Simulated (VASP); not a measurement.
# ZrBS (P1) in VASP: further runs, part 2 of 2

VASP 6.6.1.

## 4. Single point, PBE

Input file INCAR:

```
SYSTEM = ZrBS
ALGO = Normal
EDIFF = 1E-6
ENCUT = 420
GGA = PE
GGA_COMPAT = .FALSE.
ISIF = 2
ISMEAR = -1
LASPH = .TRUE.
LCHARG = .TRUE.
LELF = .TRUE.
LREAL = .FALSE.
LVHAR = .TRUE.
LWAVE = .FALSE.
NBANDS = 54
NELM = 120
PREC = Accurate
SIGMA = 0.05
```

Input file KPOINTS:

```
k-points
0
G
  3 3 3
  0 0 0
```

Input file POSCAR:

```
ZrBS
1.0
    5.6443940000     -0.0568960000     -0.0621700000
   -0.0568960000      5.6816060000     -0.0950150000
   -0.0621700000     -0.0950150000      5.6976690000
Zr B S
4 4 4
Direct
    0.2444003813      0.2644079379      0.3374343248
    0.2845900988      0.5375839314      0.8327532722
    0.7581907645      0.2247116563      0.6430466034
    0.7353462978      0.9726756933      0.1650454353
    0.8884898286      1.2897330572      1.0863922420
    0.4098471799     -0.1338364520      0.4342403409
    0.6449420685      0.3706316756     -0.0105085752
   -0.0049798651      0.5429797572      0.5454126281
    0.5475455352      0.6177620728      0.4847923895
    0.9801682697      0.5929758976      0.1609931476
    0.0442769582      0.8968351193      0.5575079015
    0.3702044658      0.0016638031      0.8571690805
```

Potentials or basis: VASP PAW PBE potentials, release 64 (Zr_sv, B, S).

Launch:

```console
$ cat potpaw_PBE.64/Zr_sv/POTCAR potpaw_PBE.64/B/POTCAR potpaw_PBE.64/S/POTCAR > POTCAR
$ mpirun -np 1 vasp_std > vasp.out
```

OUTCAR:

```text
SYSTEM = ZrBS
   EDIFF = 1E-6
   ENCUT = 420
   GGA = PE
   ISIF = 2
   ISMEAR = -1
   LASPH = .TRUE.
   LREAL = .FALSE.
   NELM = 120
   PREC = Accurate

 ion  position               nearest neighbor table
   1  0.244  0.264  0.337-   8 2.43   5 2.45   6 2.54  10 2.63   9 2.71  11 2.71  12 3.17   2 3.18
                             3 3.29   2 3.32   3 3.37   4 3.40   4 3.40
   2  0.285  0.538  0.833-   8 2.29   7 2.43   9 2.55  10 2.58  12 2.67  11 2.95  12 3.10   1 3.18
                             1 3.32   3 3.42   3 3.56
   3  0.758  0.225  0.643-   7 2.23   8 2.32  11 2.53   5 2.63   9 2.72  12 2.83   6 3.00   4 3.03
                             1 3.29   4 3.35   1 3.37   2 3.42   2 3.56
   4  0.735  0.973  0.165-   5 2.05   6 2.50   7 2.56  10 2.59  12 2.69  11 2.86   9 2.96   3 3.03
                             3 3.35   1 3.40   1 3.40
   5  0.888  0.290  0.086-   7 1.55  10 1.82   4 2.05   1 2.45   3 2.63
   6  0.410  0.866  0.434-   9 1.66  11 2.20   4 2.50   1 2.54   3 3.00
   7  0.645  0.371  0.989-   5 1.55   3 2.23  10 2.42   2 2.43   4 2.56
   8  0.995  0.543  0.545-  11 2.02  10 2.22   2 2.29   3 2.32   1 2.43
[... 1005 lines left out ...]
     54      11.9064      0.00000

------------------------ aborting loop because EDIFF is reached ----------------------------------------

  FORCE on cell =-STRESS in cart. coord.  units (eV):
  Direction    XX          YY          ZZ          XY          YZ          ZX
  --------------------------------------------------------------------------------------
  -------------------------------------------------------------------------------------
  Total        6.9842658      7.9514716     13.3699847      0.0258501      5.5878006      2.6852639
  in kB       61.2723440     69.7575542    117.2936888      0.2267802     49.0212788     23.5575820
  external PRESSURE =      82.7745290 kB  Pullay stress =       0.0000000 kB

 VOLUME and BASIS-vectors are now :
 -----------------------------------------------------------------------------
  energy-cutoff  :      420.00
  volume of cell :      182.63
      direct lattice vectors                 reciprocal lattice vectors
     5.644394000 -0.056896000 -0.062170000     0.177206786  0.001807401  0.001963729
    -0.056896000  5.681606000 -0.095015000     0.001807401  0.176074105  0.002955954
    -0.062170000 -0.095015000  5.697669000     0.001963729  0.002955954  0.175581092

 POSITION                                       TOTAL-FORCE (eV/Angst)
 -----------------------------------------------------------------------------------
      1.34347      1.45629      1.88227         0.261852     -0.683935     -0.925173
      1.52398      2.95902      4.67598         0.730043      0.081036      0.950081
      4.22676      1.17249      3.59538        -0.491451      0.275749     -0.546572
      4.08498      5.46884      0.80224        -2.312778     -3.318126      0.422061
      4.99313      1.58739      0.40947         2.804107      1.373081     -0.588104
      2.23706      4.85662      2.36638        -1.223952      4.286933     -0.100312
      3.55770      1.97507      5.56248        -3.118491      0.626736      1.110557
      5.55148      2.97656      2.99413         0.299198      0.428535     -1.078699
      3.02527      3.43266      2.66945         1.361789     -3.966456     -0.228508
      5.48871      3.29799      0.80001         0.762930      0.062314     -0.200019
      0.16423      5.03997      3.08853        -1.315612     -0.526682     -0.626871
      2.03620     -0.09305      4.86069         2.242364      1.360814      1.811560
 -----------------------------------------------------------------------------------
    total drift:                                0.000180     -0.000068      0.000467

  FREE ENERGIE OF THE ION-ELECTRON SYSTEM (eV)
  ---------------------------------------------------
  free  energy   TOTEN  =       -77.6285639858 eV

  energy  without entropy=      -77.5706239870  energy(sigma->0) =      -77.59959399
```

Wall time 98 s (1 thread of Intel Xeon 8481C, shared host); peak memory 0.28 GiB.

Results:

```
Free energy            : -77.6286 eV
Pressure               : 8.3 GPa
Largest force          : 4.459 eV/Å
Band gap on the k mesh : zero (bands 42 and 43 overlap by 0.23 eV)
```

Forces in eV/Å, atoms in the order of the input:
```
Zr   0.262 -0.684 -0.925
Zr   0.730  0.081  0.950
Zr  -0.491  0.276 -0.547
Zr  -2.313 -3.318  0.422
B    2.804  1.373 -0.588
B   -1.224  4.287 -0.100
B   -3.118  0.627  1.111
B    0.299  0.429 -1.079
S    1.362 -3.966 -0.229
S    0.763  0.062 -0.200
S   -1.316 -0.527 -0.627
S    2.242  1.361  1.812
```

Caveat: the k points lie up to 0.37 Å⁻¹ apart; forces of over 1 eV/Å act on the atoms, so gaps and moduli don't describe the material at rest.

## 5. The runs side by side

| cell | gap on the mesh (eV) | pressure (GPa) | largest force (eV/Å) |
| --- | --- | --- | --- |
| as given, atomic positions A | none | -2.2 | 1.61 |
| as given, atomic positions B | none | 6.2 | 4.17 |
| as given, atomic positions C | none | 8.3 | 4.46 |

Alike in all rows: task single point; level PBE; potentials or basis VASP PAW PBE potentials, release 64 (Zr_sv, B, S); no spin polarisation; k mesh 3 × 3 × 3; cutoff (eV) 420; smearing fermi-dirac 0.05 eV.

Caveats: all runs use coarse meshes; forces of over 1 eV/Å act on the atoms, so gaps and moduli don't describe the material at rest.

Absolute energies hang on the potentials; compare differences alone.
